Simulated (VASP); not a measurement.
# Cr (P1) in VASP: further runs

The runs below take Cr through single point, with PBEsol.

Program: VASP 6.6.1. These are calculated values, not measurements. Logs are shortened: lines on timing, memory, paths and dates and some standing lists are left out, and cuts for length are marked.

**1. The cell of the first run**

The typed cell holds 16 atoms: a = 5.622 Å, b = 5.622 Å, c = 5.622 Å, α = 90.00°, β = 90.00°, γ = 90.00°.

**2. Single point, PBEsol**

Input file INCAR:

```
SYSTEM = Cr
  ALGO = Normal
  EDIFF = 1E-6
  ENCUT = 520
  GGA = PS
  ISIF = 2
  ISMEAR = -1
  LASPH = .TRUE.
  LCHARG = .TRUE.
  LELF = .TRUE.
  LREAL = Auto
  LVHAR = .TRUE.
  LWAVE = .FALSE.
  NBANDS = 110
  NELM = 60
  PREC = Accurate
  SIGMA = 0.24
```

Input file KPOINTS:

```
k-points
0
G
  2 2 2
  0 0 0
```

Input file POSCAR:

```
Cr
1.0
    5.6223840000      0.0000000000      0.0000000000
    0.0000000000      5.6223840000      0.0000000000
    0.0000000000      0.0000000000      5.6223840000
Cr
16
Direct
   -0.0794502830      0.0498365106     -0.0607749311
    0.4288394389      0.0287956141     -0.1068052271
   -0.0417972163      0.5369252616     -0.0824205533
   -0.0459413658      0.0032370610      0.4275588434
    0.2049842202      0.2843989311      0.1876250359
    0.4511253589      0.5763569333     -0.0724781516
    0.4404537292      0.0316591681      0.4611922629
    0.7104815324      0.2704013102      0.2087192906
   -0.0759464313      0.5105841223      0.4484218794
    0.1881586174      0.7614029920      0.2227880557
    0.2137705287      0.2696720822      0.6920551851
    0.4456650417      0.5211846078      0.4651229799
    0.6966617719      0.7844714982      0.1628668551
    0.6845316862      0.2774623718      0.7015173635
    0.2130946588      0.7885978617      0.6989739584
    0.7184141105      0.7359511552      0.6444775028
```

Potentials or basis: VASP PAW PBE potentials, release 64 (Cr_pv).

Run with:

```bash
$ cat potpaw_PBE.64/Cr_pv/POTCAR > POTCAR
$ mpirun -np 1 vasp_std > vasp.out
```

OUTCAR:

```text
SYSTEM = Cr
   EDIFF = 1E-6
   ENCUT = 520
   GGA = PS
   ISIF = 2
   ISMEAR = -1
   LASPH = .TRUE.
   LREAL = Auto
   NELM = 60
   PREC = Accurate

 ion  position               nearest neighbor table
   1  0.921  0.050  0.939-  14 2.28   8 2.29  13 2.32  11 2.49   5 2.50  15 2.59  16 2.67  10 2.73
                             3 2.75   4 2.76   2 2.78   2 2.87   3 2.89   4 2.89
   2  0.429  0.029  0.893-  15 2.12  11 2.14  14 2.28   7 2.43   5 2.53  13 2.54   6 2.55  16 2.71
                             8 2.74  10 2.74   1 2.78   1 2.87   6 3.09
   3  0.958  0.537  0.918-  16 2.33  15 2.36  11 2.44  14 2.44  13 2.45  10 2.49   5 2.50   8 2.62
                             9 2.65   1 2.75   6 2.78   6 2.86   1 2.89   9 2.99
   4  0.954  0.003  0.428-  10 2.22  16 2.35   8 2.38  13 2.41  15 2.43   5 2.51  11 2.57  14 2.65
                             7 2.75   1 2.76   9 2.78   9 2.86   1 2.89   7 2.90
   5  0.205  0.284  0.188-  12 2.46   7 2.48   3 2.50   1 2.50   9 2.50   4 2.51   2 2.53   6 2.60
                            10 2.69   8 2.78  11 2.79  11 2.84   8 2.85  10 2.95
   6  0.451  0.576  0.928-  15 2.21  13 2.24  16 2.37  10 2.45  14 2.48  11 2.55   2 2.55   5 2.60
                            12 2.62   8 2.75   3 2.78   3 2.86  12 3.04   2 3.09
   7  0.440  0.032  0.461-  11 2.26  15 2.30  14 2.37   2 2.43  10 2.47   8 2.47   5 2.48  16 2.50
                            13 2.61   4 2.75  12 2.75  12 2.87   4 2.90
   8  0.710  0.270  0.209-   9 2.25   1 2.29   4 2.38   7 2.47  12 2.51   3 2.62   2 2.74  13 2.75
                             6 2.75  14 2.77   5 2.78   5 2.85  14 2.86  13 2.90
   9  0.924  0.511  0.448-  16 2.04   8 2.25  14 2.36  10 2.41   5 2.50  11 2.52  13 2.57   3 2.65
                            15 2.66  12 2.69   4 2.78   4 2.86  12 2.93   3 2.99
  10  0.188  0.761  0.223-   4 2.22  12 2.40   9 2.41   6 2.45   7 2.47   3 2.49  15 2.69   5 2.69
                             1 2.73   2 2.74  13 2.79  13 2.88   5 2.95  15 2.95
  11  0.214  0.270  0.692-   2 2.14   7 2.26  12 2.31   3 2.44   1 2.49   9 2.52   6 2.55   4 2.57
                            14 2.65  15 2.71   5 2.79   5 2.84  15 2.92  14 2.98
  12  0.446  0.521  0.465-  16 2.20  11 2.31  14 2.33  15 2.39  10 2.40   5 2.46   8 2.51   6 2.62
                            13 2.66   9 2.69   7 2.75   7 2.87   9 2.93   6 3.04
  13  0.697  0.784  0.163-   6 2.24   1 2.32   4 2.41   3 2.45   2 2.54   9 2.57   7 2.61  12 2.66
                            16 2.72   8 2.75  10 2.79  10 2.88   8 2.90  16 2.93
  14  0.685  0.277  0.702-   2 2.28   1 2.28  12 2.33   9 2.36   7 2.37   3 2.44   6 2.48  16 2.60
                            11 2.65   4 2.65   8 2.77   8 2.86  11 2.98  16 3.07
  15  0.213  0.789  0.699-   2 2.12   6 2.21   7 2.30   3 2.36  12 2.39   4 2.43   1 2.59   9 2.66
                            10 2.69  11 2.71  16 2.81  16 2.87  11 2.92  10 2.95
  16  0.718  0.736  0.644-   9 2.04  12 2.20   3 2.33   4 2.35   6 2.37   7 2.50  14 2.60   1 2.67
                             2 2.71  13 2.72  15 2.81  15 2.87  13 2.93  14 3.07

  LATTYP: Found a simple cubic cell.
 ALAT       =     5.6223840000

  Lattice vectors:

 A1 = (   5.6223840000,   0.0000000000,   0.0000000000)
 A2 = (   0.0000000000,   5.6223840000,   0.0000000000)
 A3 = (   0.0000000000,   0.0000000000,   5.6223840000)

Analysis of symmetry for initial positions (statically):
=====================================================================
 Subroutine PRICEL returns:
 Original cell was already a primitive cell.

 Routine SETGRP: Setting up the symmetry group for a
 simple cubic supercell.

 Subroutine GETGRP returns: Found  1 space group operations
 (whereof  1 operations were pure point group operations)
 out of a pool of 48 trial point group operations.

The static configuration has the point symmetry C_1 .

Analysis of symmetry for dynamics (positions and initial velocities):
=====================================================================
 Subroutine PRICEL returns:
 Original cell was already a primitive cell.

 Routine SETGRP: Setting up the symmetry group for a
 simple cubic supercell.

 Subroutine GETGRP returns: Found  1 space group operations
 (whereof  1 operations were pure point group operations)
 out of a pool of 48 trial point group operations.

The dynamic configuration has the point symmetry C_1 .

 Subroutine INISYM returns: Found  1 space group operations
 (whereof  1 operations are pure point group operations),
 and found     1 'primitive' translations

----------------------------------------------------------------------------------------

                                     Primitive cell

  volume of cell :     177.7303

  direct lattice vectors                    reciprocal lattice vectors
     5.622384000  0.000000000  0.000000000     0.177860495  0.000000000  0.000000000
     0.000000000  5.622384000  0.000000000     0.000000000  0.177860495  0.000000000
     0.000000000  0.000000000  5.622384000     0.000000000  0.000000000  0.177860495

  length of vectors
[... 55 lines left out ...]
     0.088930247  0.088930247  0.088930247

  Shift w.r.t. Gamma in fractional coordinates (k-lattice)
     0.000000000  0.000000000  0.000000000

 Subroutine IBZKPT returns following result:
 ===========================================

 Found      8 irreducible k-points:

 Following reciprocal coordinates:
            Coordinates               Weight
  0.000000  0.000000  0.000000      1.000000
  0.500000  0.000000  0.000000      1.000000
  0.000000  0.500000  0.000000      1.000000
  0.000000  0.000000  0.500000      1.000000
  0.500000  0.500000  0.000000      1.000000
  0.000000  0.500000  0.500000      1.000000
  0.500000  0.000000  0.500000      1.000000
  0.500000  0.500000  0.500000      1.000000
   k-points           NKPTS =      8   k-points in BZ     NKDIM =      8   number of bands    NBANDS=    110
   number of dos      NEDOS =    301   number of ions     NIONS =     16
   total plane-waves  NPLWV =  74088
   dimension x,y,z NGX =    42 NGY =   42 NGZ =   42
   dimension x,y,z NGXF=    84 NGYF=   84 NGZF=   84
   ions per type =              16
   NGX,Y,Z   is equivalent  to a cutoff of  12.42, 12.42, 12.42 a.u.
   NGXF,Y,Z  is equivalent  to a cutoff of  24.84, 24.84, 24.84 a.u.
 SYSTEM =  Cr
   PREC   = accura    normal or accurate (medium, high low for compatibility)
   ISTART =      0    job   : 0-new  1-cont  2-samecut
   ICHARG =      2    charge: 1-file 2-atom 10-const
   ISPIN  =      1    spin polarized calculation?
   LNONCOLLINEAR =      F non collinear calculations
   LSORBIT =      F    spin-orbit coupling
   LASPH  =      T    aspherical Exc in radial PAW
   ENCUT  =  520.0 eV  38.22 Ry    6.18 a.u.  10.45 10.45 10.45*2*pi/ulx,y,z
   NELM   =     60;   NELMIN=  2; NELMDL= -5     # of ELM steps
   EDIFF  = 0.1E-05   stopping-criterion for ELM
   LREAL  =      T    real-space projection
   EDIFFG = 0.1E-04   stopping-criterion for IOM
   NSW    =      0    number of steps for IOM
   IBRION =     -1    ionic relax: 0-MD 1-quasi-New 2-CG
   NFREE  =      0    steps in history (QN), initial steepest desc. (CG)
   ISIF   =      2    stress and relaxation
   ISYM   =      2    0-nonsym 1-usesym 2-fastsym
   POTIM  = 0.5000    time-step for ionic-motion
   TEBEG  =    0.0;   TEEND  =   0.0 temperature during run
   PSTRESS=    0.0 pullay stress
   NELECT =     192.0000    total number of electrons
   NUPDOWN=      -1.0000    fix difference up-down
   EMIN   =  10.00;   EMAX   =-10.00  energy-range for DOS
   EFERMI =   0.00;   METHOD = LEGACY
   ISMEAR =    -1;   SIGMA  =   0.24  broadening in eV -4-tet -1-fermi 0-gaus
   EFERMI_NEDOS =   21; number of points for ismear=-14 and -15
   IALGO  =     38    algorithm
   IMIX   =      4    mixing-type and parameters
     AMIX     =   0.40;   BMIX     =  1.00
     AMIX_MAG =   1.60;   BMIX_MAG =  1.00
  volume/ion in A,a.u.               =      11.11        74.96
  Fermi-wavevector in a.u.,A,eV,Ry     =   1.679789  3.174341 38.391439  2.821691
  Thomas-Fermi vector in A             =   2.763639
   LORBIT       =      0    0 simple, 1 ext, 2 COOP (PROOUT), +10 PAW based schemes
   GGA     = PS    functional components
   LHFCALC =     F    Hartree Fock is set to
   AEXX    =    0.0000 exact exchange contribution
   IVDW    =     0    specifies the selected vdW correction
   LEPSILON=     F    determine dielectric tensor
   LRPA    =     F    only Hartree local field effects (RPA)
 non-spin polarized calculation
  energy-cutoff  :      520.00
  volume of cell :      177.73
 maximum number of plane-waves:      4828
 NGX is ok and might be reduce to    42
   NGX = 21   NGY = 21   NGZ = 21

 number of electron     191.9999989 magnetization

 Free energy of the ion-electron system (eV)
  ---------------------------------------------------
  ext. energy  EPLUGINS =         0.00000000
  ---------------------------------------------------
  free energy    TOTEN  =      -161.81961725 eV

  energy without entropy =     -159.15504194  energy(sigma->0) =     -160.48732960

 E-fermi :  11.3212     XC(G=0): -14.0141

 val. band max:       11.3207309640   @ k =   0.0000   0.5000   0.0000
 cond. band min:      11.3409199818   @ k =   0.5000   0.0000   0.5000
 fundamental gap:      0.0201890178
 Fermi energy:        11.3212041159

 k-point     1 :       0.0000    0.0000    0.0000
  band No.  band energies     occupation
      1     -32.3967      2.00000
      2     -32.3097      2.00000
      3     -32.2484      2.00000
      4     -32.1752      2.00000
      5     -32.1331      2.00000
      6     -32.1217      2.00000
[... 877 lines left out ...]
    107      12.6447      0.00802
    108      12.6543      0.00771
 [bands above 108 left out]

------------------------ aborting loop because EDIFF is reached ----------------------------------------

  FORCE on cell =-STRESS in cart. coord.  units (eV):
  Direction    XX          YY          ZZ          XY          YZ          ZX
  --------------------------------------------------------------------------------------
  -------------------------------------------------------------------------------------
  Total        9.4136124     11.2669838     12.6418930      0.4750766      0.1496266      0.2740497
  in kB       84.8604601    101.5679629    113.9622937      4.2826509      1.3488324      2.4704635
  external PRESSURE =     100.1302389 kB  Pullay stress =       0.0000000 kB

 VOLUME and BASIS-vectors are now :
 -----------------------------------------------------------------------------
  energy-cutoff  :      520.00
  volume of cell :      177.73
      direct lattice vectors                 reciprocal lattice vectors
     5.622384000  0.000000000  0.000000000     0.177860495  0.000000000  0.000000000
     0.000000000  5.622384000  0.000000000     0.000000000  0.177860495  0.000000000
     0.000000000  0.000000000  5.622384000     0.000000000  0.000000000  0.177860495

 POSITION                                       TOTAL-FORCE (eV/Angst)
 -----------------------------------------------------------------------------------
      5.17568      0.28020      5.28068         1.431749     -1.072463     -0.133637
      2.41110      0.16190      5.02188         1.342491      0.753068      4.699054
      5.38738      3.01880      5.15898        -0.367084     -0.435499      2.028635
      5.36408      0.01820      2.40390        -0.400487      1.426612      0.650932
      1.15250      1.59900      1.05490        -0.159848     -0.588786     -0.124759
      2.53640      3.24050      5.21488         0.062422     -3.087089      1.932426
[... 8 lines left out ...]
      1.19810      4.43380      3.92990        -2.013317     -1.132811     -0.710930
      4.03920      4.13780      3.62350        -0.948713      3.685058      2.859270
 -----------------------------------------------------------------------------------
    total drift:                               -0.011404     -0.009296      0.003467

  FREE ENERGIE OF THE ION-ELECTRON SYSTEM (eV)
  ---------------------------------------------------
  free  energy   TOTEN  =      -161.8196172509 eV

  energy  without entropy=     -159.1550419399  energy(sigma->0) =     -160.48732960
```

Run time: 5.5 min. Hardware: 1 thread of Intel Xeon Platinum 8559C (Emerald Rapids), shared host; peak memory 0.3 GiB.

What came out:

```
Free energy            : -161.8196 eV
Pressure               : 10.0 GPa
Largest force          : 4.945 eV/Å
Band gap on the k mesh : zero (bands 96 and 97 overlap by 0.17 eV)
```

Forces in eV/Å, atoms in the order of the input:
```
Cr   1.432 -1.072 -0.134
Cr   1.342  0.753  4.699
Cr  -0.367 -0.435  2.029
Cr  -0.400  1.427  0.651
Cr  -0.160 -0.589 -0.125
Cr   0.062 -3.087  1.932
Cr   0.898 -0.374 -3.439
Cr  -1.464  0.361 -1.232
Cr   2.637 -0.558 -1.690
Cr   0.669  0.966 -1.837
Cr  -2.331  1.231 -0.240
Cr  -0.519 -0.114 -2.889
Cr  -0.219 -0.209  0.595
Cr   1.381 -0.851 -0.468
Cr  -2.013 -1.133 -0.711
Cr  -0.949  3.685  2.859
```

Stress tensor (GPa, compression positive):
```
 8.49  0.43  0.25
 0.43 10.16  0.13
 0.25  0.13 11.40
```

Levels at points of the mesh, in eV from the Fermi level:
```
           k point  band 92  band 93  band 94  band 95  band 96  band 97  band 98  band 99  band 100  band 101
(0.00, 0.00, 0.00)    -0.22    -0.18    -0.11     0.06     0.17     0.46     0.61     0.71      0.88      1.01
(0.50, 0.00, 0.00)    -0.62    -0.58    -0.52    -0.18    -0.14     0.07     0.29     0.36      0.45      0.52
(0.00, 0.50, 0.00)    -0.64    -0.57    -0.49    -0.37    -0.10     0.00     0.22     0.34      0.40      0.46
(0.00, 0.00, 0.50)    -0.65    -0.54    -0.49    -0.37    -0.17     0.03     0.23     0.38      0.48      0.54
(0.50, 0.50, 0.00)    -0.83    -0.61    -0.52    -0.47    -0.37     0.09     0.33     0.47      0.50      0.68
(0.00, 0.50, 0.50)    -0.89    -0.45    -0.40    -0.35    -0.26     0.11     0.19     0.24      0.33      0.62
(0.50, 0.00, 0.50)    -0.82    -0.66    -0.44    -0.25    -0.16     0.02     0.19     0.28      0.39      0.63
(0.50, 0.50, 0.50)    -1.51    -1.39    -1.37    -1.16    -1.12     0.52     0.79     0.89      0.94      0.97
```

Caveat: the k points lie up to 0.56 Å⁻¹ apart; the atoms stand as in a frame of molecular dynamics; the PAW data sets were made with another functional, which shifts forces and pressure a little; the run has no spin polarisation.

[end of part 1 of 2]

The gap in the log of VASP goes by the Fermi energy; the results here count the filled bands.